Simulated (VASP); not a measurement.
The system is CrW.

```
CELL_PARAMETERS angstrom
2.69136 0.00000 0.00000
-1.34568 2.33079 0.00000
0.00000 0.00000 4.57083
ATOMIC_POSITIONS crystal
Cr 0.00000 0.00000 0.00000
W 0.33333 0.66667 0.50000
```

The cell was generated, and may not be a known phase.

* Program: VASP 6.6.1
* Task: relaxation of cell and atoms
* Functional: PBE
* Potentials or basis: VASP PAW PBE potentials, release 64 (Cr_pv, W_sv)
* Cutoff: 500 eV
* k mesh: 6 × 6 × 4
* Occupations: gaussian, width 0.1 eV
* Spin: collinear spin, ferromagnetic start
* Starting moments: [3.0, 0.0] μB

At the start: pressure 4.0 GPa; volume 14.34 Å³/atom.

Task: Where does the relaxation end?

Result: Over 9 steps the energy falls by 22.1 meV/atom and the volume is 14.75 Å³/atom (+2.9 %); space group P-6m2 (No. 187, to 0.1 Å) before and after; moment 1.91 μB per cell.

The path:
| step | energy change (eV) | largest force (eV/Å) | pressure (GPa) | volume (Å³) |
| --- | --- | --- | --- | --- |
| 1 | 0.0000 | 0.0000 | 3.95 | 28.67 |
| 2 | -0.0284 | 0.0000 | -4.08 | 30.16 |
| 3 | -0.0311 | 0.0000 | -2.46 | 29.92 |
| 4 | -0.0313 | 0.0000 | -1.14 | 29.73 |
| 5 | -0.0314 | 0.0000 | -1.69 | 29.81 |
| 6 | -0.0367 | 0.0000 | -3.97 | 30.10 |
| 7 | -0.0389 | 0.0000 | -3.11 | 29.99 |
| 8 | -0.0399 | 0.0000 | 3.20 | 29.09 |
| 9 | -0.0442 | 0.0000 | 0.11 | 29.51 |

Final structure:
```
Cr W
1.0
     2.75686    0.00000    0.00000
    -1.37843    2.38751    0.00000
     0.00000    0.00000    4.48328
Cr W
1 1
Direct
  0.00000 0.00000 0.00000
  0.33333 0.66667 0.50000
```

Caveat: the k points lie up to 0.44 Å⁻¹ apart in the final cell.

The PBE cell relaxation behind this (2 atoms in its input) took 3.6 min (wall time) on one MPI rank of Intel Xeon 8481C. Command: `mpirun -np 1 vasp_std > vasp.out`. The host was shared with other jobs, which can slow a run.
